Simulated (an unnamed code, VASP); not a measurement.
**HfB: VASP beside the unnamed code**

File INCAR:

```
SYSTEM = HfB
  PREC = Accurate
  ENCUT = 520
  EDIFF = 1E-6
  ISMEAR = 1
  SIGMA = 0.1
  LREAL = .False.
  LASPH = .True.
  NELM = 60
  ALGO = Normal
  ISIF = 2
  LWAVE = .False.
  LCHARG = .True.
  GGA = PE
  LELF = .True.
  LVHAR = .True.
  NBANDS = 14
```

The input KPOINTS:

```
Automatic mesh
0
Gamma
  6 6 6
  0 0 0
```

Contents of POSCAR:

```
HfB
1.0
    0.0000000000      2.3100000000      2.3100000000
    2.3100000000      0.0000000000      2.3100000000
    2.3100000000      2.3100000000      0.0000000000
Hf B
1 1
Direct
    0.5000000000      0.5000000000      0.5050000000
    0.0000000000      0.0000000000      0.0000000000
```

Input for the unnamed code:

```yaml
crystal:
  lattice:
    - [0.0, 2.31, 2.31]
    - [2.31, 0.0, 2.31]
    - [2.31, 2.31, 0.0]
  atoms:
    - { symbol: Hf, position: [0.5, 0.5, 0.505] }
    - { symbol: B, position: [0.0, 0.0, 0.0] }
basis:
  ecutwfc: 420.0
kpoints:
  mp_grid:
    grid: [6, 6, 6]
    shift: [0.0, 0.0, 0.0]
hamiltonian:
  xc: pbe
scf:
  convergence:
    dr2_threshold: 1.0e-08
  occupations:
    method: cold
output:
  forces: true
```

Alike in both runs: task single point; functional PBE; k mesh 6 × 6 × 6; no spin polarisation.

|  | VASP | unnamed code |
| --- | --- | --- |
| version | VASP 6.6.1 | unnamed code |
| potentials or method | VASP PAW PBE potentials, release 64 (Hf_pv, B), cutoff 520 eV | plane waves, PAW |
| occupations | methfessel-paxton of order 1, width 0.1 eV | cold |
| valence electrons in the cell | 13 | 29 |

```csv
,VASP,unnamed code,unnamed code less VASP
gap on the k mesh at the Fermi level (eV),none,none,-
rms of the force components (eV/Å),0.111,0.111,-0.0002
```

Atom by atom the forces differ by 0.000 eV/Å (rms over components). A gap of «none» marks a metal or a gap that the smearing closes. VASP's potentials hold 13 valence electrons a cell and the unnamed code's 29, so a difference there can come from the potentials and not from the codes.

The k mesh is coarse, so the values compare programs but aren't converged. Spin-orbit coupling is off throughout.
